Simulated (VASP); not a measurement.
# W2AuN3: single point with PBE

Crystal: W2AuN3.

```
CELL_PARAMETERS angstrom
-2.08321 3.98886 2.58236
2.08321 -3.98886 2.58236
2.08321 3.98886 -2.58236
ATOMIC_POSITIONS crystal
W 0.33633 0.50000 0.83633
W 0.66367 0.50000 0.16367
Au 0.00000 0.50000 0.50000
N 0.00000 0.00000 0.00000
N 0.50000 0.15598 0.65598
N 0.50000 0.84402 0.34402
```

The cell was generated, and may not be a known phase.

```json
{
 "Program": "VASP 6.6.1",
 "Task": "single point",
 "Functional": "PBE",
 "Potentials or basis": "VASP PAW PBE potentials, release 64 (W_sv, Au_sv_GW, N)",
 "Cutoff": "700 eV",
 "k mesh": "3 × 3 × 3",
 "Occupations": "gaussian, width 0.15 eV",
 "Spin": "no spin polarisation",
 "Dipole correction": "no",
 "Further INCAR settings": "ALGO = Normal; EDIFF = 1e-06; NBANDS = 40"
}
```

```yaml
Pressure: 0.5 GPa
Largest_force: 0.157 eV/Å
Band_gap_on_the_k_mesh: zero (bands 31 and 32 overlap by 0.76 eV)
```

Forces in eV/Å, atoms in the order of the input:
```
W    0.000 -0.157  0.000
W    0.000  0.157  0.000
Au   0.000  0.000  0.000
N    0.000  0.000  0.000
N   -0.051  0.000  0.000
N    0.051  0.000  0.000
```

Stress tensor (GPa, compression positive):
```
 0.85  0.00  0.00
 0.00  0.86  0.00
 0.00  0.00 -0.18
```

Levels at points of the mesh, in eV from the Fermi level:
```csv
k point,band 28,band 29,band 30,band 31,band 32,band 33,band 34,band 35
"(0.00, 0.00, 0.00)",-2.08,-2.07,-0.29,0.47,0.86,0.89,1.06,1.29
```

Wall time 65 s on 1 thread of Intel(R) Xeon(R) Platinum 8488C (Sapphire Rapids) (shared host), peak memory 0.36 GiB.

Caveat: the k points lie up to 0.57 Å⁻¹ apart, too coarse for converged energies and pressures of a metal; spin-orbit coupling is left out, which moves the levels of the heavy elements.
